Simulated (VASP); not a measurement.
# Ir (Fm-3m) in VASP: relaxation of cell and atoms with PBEsol

Aim: the relaxation of cell and atoms of Ir with PBEsol.

Program: VASP 6.6.1. These are calculated values, not measurements. Logs are shortened: lines on timing, memory, paths and dates and some standing lists are left out, and cuts for length are marked.

### Step 1. The cell of the first run

The structure is cubic, space group Fm-3m (No. 225). Conventional cell: a = 3.830 Å, b = 3.830 Å, c = 3.830 Å, α = 90.00°, β = 90.00°, γ = 90.00°. Within 3.6 Å of Ir (site symmetry m-3m) lie 12 Ir at 2.71 Å.

### Step 2. Relaxation of cell and atoms, PBEsol

File INCAR:

```
ALGO = Normal ; EDIFF = 1E-7
EDIFFG = -0.002 ; ENCUT = 500
GGA = PS ; GGA_COMPAT = F
IBRION = 2 ; ISIF = 3
ISMEAR = 0 ; LASPH = T
LCHARG = F ; LREAL = F
LWAVE = F ; NELM = 120
NELMIN = 4 ; NSW = 100
PREC = Accurate ; SIGMA = 0.1
```

File KPOINTS:

```
k-points
0
Gamma
  18 18 18
```

File POSCAR:

```
Ir
1.0
    0.0000000000      1.9150000000      1.9150000000
    1.9150000000      0.0000000000      1.9150000000
    1.9150000000      1.9150000000      0.0000000000
Ir
1
Direct
    0.0000000000      0.0000000000      0.0000000000
```

Potentials or basis: VASP PAW PBE potentials, release 64 (Ir).

Run with:

```
cat potpaw_PBE.64/Ir/POTCAR > POTCAR
mpirun -np 1 vasp_std > vasp.out
```

OUTCAR:

```text
EDIFF = 1E-7
   EDIFFG = -0.002
   ENCUT = 500
   GGA = PS
   IBRION = 2
   ISIF = 3
   ISMEAR = 0
   LASPH = T
   LREAL = F
   NELM = 120
   NELMIN = 4
   NSW = 100
   PREC = Accurate

 ion  position               nearest neighbor table
   1  0.000  0.000  0.000-

  LATTYP: Found a face centered cubic cell.
 ALAT       =     3.8300000000

  Lattice vectors:

 A1 = (   0.0000000000,   1.9150000000,   1.9150000000)
 A2 = (   1.9150000000,   0.0000000000,   1.9150000000)
 A3 = (   1.9150000000,   1.9150000000,   0.0000000000)

Analysis of symmetry for initial positions (statically):
=====================================================================
 Subroutine PRICEL returns:
 Original cell was already a primitive cell.

 Routine SETGRP: Setting up the symmetry group for a
 face centered cubic supercell.

 Subroutine GETGRP returns: Found 48 space group operations
 (whereof 48 operations were pure point group operations)
 out of a pool of 48 trial point group operations.

The static configuration has the point symmetry O_h .

Analysis of symmetry for dynamics (positions and initial velocities):
=====================================================================
 Subroutine PRICEL returns:
 Original cell was already a primitive cell.

 Routine SETGRP: Setting up the symmetry group for a
 face centered cubic supercell.

 Subroutine GETGRP returns: Found 48 space group operations
 (whereof 48 operations were pure point group operations)
 out of a pool of 48 trial point group operations.

The dynamic configuration has the point symmetry O_h .

 Subroutine INISYM returns: Found 48 space group operations
 (whereof 48 operations are pure point group operations),
 and found     1 'primitive' translations

----------------------------------------------------------------------------------------

                                     Primitive cell

  volume of cell :      14.0455

  direct lattice vectors                    reciprocal lattice vectors
     0.000000000  1.915000000  1.915000000    -0.261096606  0.261096606  0.261096606
     1.915000000  0.000000000  1.915000000     0.261096606 -0.261096606  0.261096606
     1.915000000  1.915000000  0.000000000     0.261096606  0.261096606 -0.261096606

  length of vectors
     2.708218972  2.708218972  2.708218972     0.452232587  0.452232587  0.452232587

  position of ions in fractional coordinates (direct lattice)
     0.000000000  0.000000000  0.000000000

  ion indices of the primitive-cell ions
   primitive index   ion index
                 1           1

----------------------------------------------------------------------------------------

 KPOINTS: k-points

Automatic generation of k-mesh.
 Grid dimensions read from file:
 generate k-points for:   18   18   18

 Generating k-lattice:

  Cartesian coordinates                     Fractional coordinates (reciprocal lattice)
    -0.014505367  0.014505367  0.014505367     0.055555556  0.000000000  0.000000000
     0.014505367 -0.014505367  0.014505367     0.000000000  0.055555556  0.000000000
     0.014505367  0.014505367 -0.014505367     0.000000000  0.000000000  0.055555556

  Length of vectors
     0.025124033  0.025124033  0.025124033

  Shift w.r.t. Gamma in fractional coordinates (k-lattice)
     0.000000000  0.000000000  0.000000000

 Subroutine IBZKPT returns following result:
 ===========================================

 Found    195 irreducible k-points:

 Following reciprocal coordinates:
            Coordinates               Weight
  0.000000  0.000000  0.000000      1.000000
  0.055556  0.000000  0.000000      8.000000
  0.111111  0.000000  0.000000      8.000000
  0.166667  0.000000  0.000000      8.000000
  0.222222  0.000000  0.000000      8.000000
  0.277778  0.000000  0.000000      8.000000
[... 16 lines left out ...]
 -0.277778  0.055556  0.000000     24.000000
 -0.222222  0.055556  0.000000     24.000000
 [... further k-points ...]
   k-points           NKPTS =    195   k-points in BZ     NKDIM =    195   number of bands    NBANDS=      8
   number of dos      NEDOS =    301   number of ions     NIONS =      1
   total plane-waves  NPLWV =   8000
   dimension x,y,z NGX =    20 NGY =   20 NGZ =   20
   dimension x,y,z NGXF=    40 NGYF=   40 NGZF=   40
   ions per type =               1
   NGX,Y,Z   is equivalent  to a cutoff of  12.28, 12.28, 12.28 a.u.
   NGXF,Y,Z  is equivalent  to a cutoff of  24.55, 24.55, 24.55 a.u.
 SYSTEM =  unknown system
   PREC   = accura    normal or accurate (medium, high low for compatibility)
   ISTART =      0    job   : 0-new  1-cont  2-samecut
   ICHARG =      2    charge: 1-file 2-atom 10-const
   ISPIN  =      1    spin polarized calculation?
   LNONCOLLINEAR =      F non collinear calculations
   LSORBIT =      F    spin-orbit coupling
   LASPH  =      T    aspherical Exc in radial PAW
   ENCUT  =  500.0 eV  36.75 Ry    6.06 a.u.   4.94  4.94  4.94*2*pi/ulx,y,z
   NELM   =    120;   NELMIN=  4; NELMDL= -5     # of ELM steps
   EDIFF  = 0.1E-06   stopping-criterion for ELM
   LREAL  =      F    real-space projection
   EDIFFG = -.2E-02   stopping-criterion for IOM
   NSW    =    100    number of steps for IOM
   IBRION =      2    ionic relax: 0-MD 1-quasi-New 2-CG
   NFREE  =      1    steps in history (QN), initial steepest desc. (CG)
   ISIF   =      3    stress and relaxation
   ISYM   =      2    0-nonsym 1-usesym 2-fastsym
   POTIM  = 0.5000    time-step for ionic-motion
   TEBEG  =    0.0;   TEEND  =   0.0 temperature during run
   PSTRESS=    0.0 pullay stress
   NELECT =       9.0000    total number of electrons
   NUPDOWN=      -1.0000    fix difference up-down
   EMIN   =  10.00;   EMAX   =-10.00  energy-range for DOS
   EFERMI =   0.00;   METHOD = LEGACY
   ISMEAR =     0;   SIGMA  =   0.10  broadening in eV -4-tet -1-fermi 0-gaus
   EFERMI_NEDOS =   21; number of points for ismear=-14 and -15
   IALGO  =     38    algorithm
   IMIX   =      4    mixing-type and parameters
     AMIX     =   0.40;   BMIX     =  1.00
     AMIX_MAG =   1.60;   BMIX_MAG =  1.00
  volume/ion in A,a.u.               =      14.05        94.78
  Fermi-wavevector in a.u.,A,eV,Ry     =   1.411379  2.667119 27.102667  1.991990
  Thomas-Fermi vector in A             =   2.533236
   LORBIT       =      0    0 simple, 1 ext, 2 COOP (PROOUT), +10 PAW based schemes
   GGA     = PS    functional components
   LHFCALC =     F    Hartree Fock is set to
   AEXX    =    0.0000 exact exchange contribution
   IVDW    =     0    specifies the selected vdW correction
   LEPSILON=     F    determine dielectric tensor
   LRPA    =     F    only Hartree local field effects (RPA)
 conjugate gradient relaxation of ions
 non-spin polarized calculation
 Gauss-broadening in eV      SIGMA  =   0.10
  energy-cutoff  :      500.00
  volume of cell :       14.05
 maximum number of plane-waves:       368
   NGX =  9   NGY =  9   NGZ =  9

--------------------------------------- Ionic step        1  -------------------------------------------

 number of electron       9.0000000 magnetization

 Free energy of the ion-electron system (eV)
  ---------------------------------------------------
  ext. energy  EPLUGINS =         0.00000000
  ---------------------------------------------------
  free energy    TOTEN  =        -9.82321824 eV

  energy without entropy =       -9.81819514  energy(sigma->0) =       -9.82070669

------------------------ aborting loop because EDIFF is reached ----------------------------------------

  FORCE on cell =-STRESS in cart. coord.  units (eV):
  Direction    XX          YY          ZZ          XY          YZ          ZX
  --------------------------------------------------------------------------------------
  -------------------------------------------------------------------------------------
  Total        0.0916141      0.0916141      0.0916141      0.0000000      0.0000000      0.0000000
  in kB       10.4504896     10.4504896     10.4504896      0.0000000      0.0000000      0.0000000
  external PRESSURE =      10.4504896 kB  Pullay stress =       0.0000000 kB
[... 55 lines left out ...]
  energy  without entropy=       -9.8162814129  energy(sigma->0) =       -9.81885745

--------------------------------------- Ionic step        3  -------------------------------------------

 number of electron       9.0000000 magnetization

 Free energy of the ion-electron system (eV)
  ---------------------------------------------------
  ext. energy  EPLUGINS =         0.00000000
  ---------------------------------------------------
  free energy    TOTEN  =        -9.82333763 eV

  energy without entropy =       -9.81828901  energy(sigma->0) =       -9.82081332

 E-fermi :  10.3628     XC(G=0): -14.1284

 val. band max:       10.3558977695   @ k =   0.5000   0.2222   0.1111
 cond. band min:      10.3722876118   @ k =   0.3333   0.1111   0.0556
 fundamental gap:      0.0163898423
 Fermi energy:        10.3628359686

 k-point     1 :       0.0000    0.0000    0.0000
  band No.  band energies     occupation
      1      -0.9147      2.00000
      2       6.3951      2.00000
      3       6.3951      2.00000
      4       6.3951      2.00000
      5       9.1307      2.00000
      6       9.1307      2.00000
      7      24.6351      0.00000
      8      30.2362      0.00000
[... 243 lines left out ...]
 k-point    24 :      -0.2222    0.0556    0.0000
  band No.  band energies     occupation
      1       1.3139      2.00000
      2       5.7172      2.00000
      3       6.8585      2.00000
      4       6.9520      2.00000
      5       8.8314      2.00000
      6       9.7015      2.00000
      7      24.4760      0.00000
      8      27.3046      0.00000

 [... further k-points ...]
[... 5 lines left out ...]
  --------------------------------------------------------------------------------------
  -------------------------------------------------------------------------------------
  Total        0.0005269      0.0005269      0.0005269      0.0000000      0.0000000      0.0000000
  in kB        0.0599438      0.0599438      0.0599438      0.0000000      0.0000000      0.0000000
  external PRESSURE =       0.0599438 kB  Pullay stress =       0.0000000 kB
[... 16 lines left out ...]
  FREE ENERGIE OF THE ION-ELECTRON SYSTEM (eV)
  ---------------------------------------------------
  free  energy   TOTEN  =        -9.8233376278 eV

  energy  without entropy=       -9.8182890065  energy(sigma->0) =       -9.82081332

 reached required accuracy - stopping structural energy minimisation
```

It took 46 s on 1 thread of Intel Xeon (Emerald Rapids), shared host; peak memory 0.15 GiB.

Results:

```
Free energy                           : -9.8233 eV
Relaxed volume                        : 14.08 Å³/atom
Relaxed cell                          : a = 2.711 Å, b = 2.711 Å, c = 2.711 Å, α = 60.00°, β = 60.00°, γ = 60.00°
Space group after relaxing (to 0.1 Å) : Fm-3m (No. 225)
Energy gained by relaxing             : 0.1 meV/atom
Ionic steps                           : 3
Pressure after relaxing               : 0.0 GPa
Band gap on the k mesh                : zero (an odd number of electrons rules out a gap without spin polarisation)
```

The path:
```
step  energy change (eV)  largest force (eV/Å)  pressure (GPa)  volume (Å³)
   1              0.0000                0.0000            1.05        14.05
   2              0.0018                0.0000           -4.01        14.23
   3             -0.0001                0.0000            0.01        14.08
```

Final structure:
```
Ir
1.0
     0.00000    1.91669    1.91669
     1.91669    0.00000    1.91669
     1.91669    1.91669    0.00000
Ir
1
Direct
  0.00000 0.00000 0.00000
```

Caveat: the PAW data sets were made with another functional, which shifts forces and pressure a little; spin-orbit coupling is left out, which moves the levels of the heavy elements.
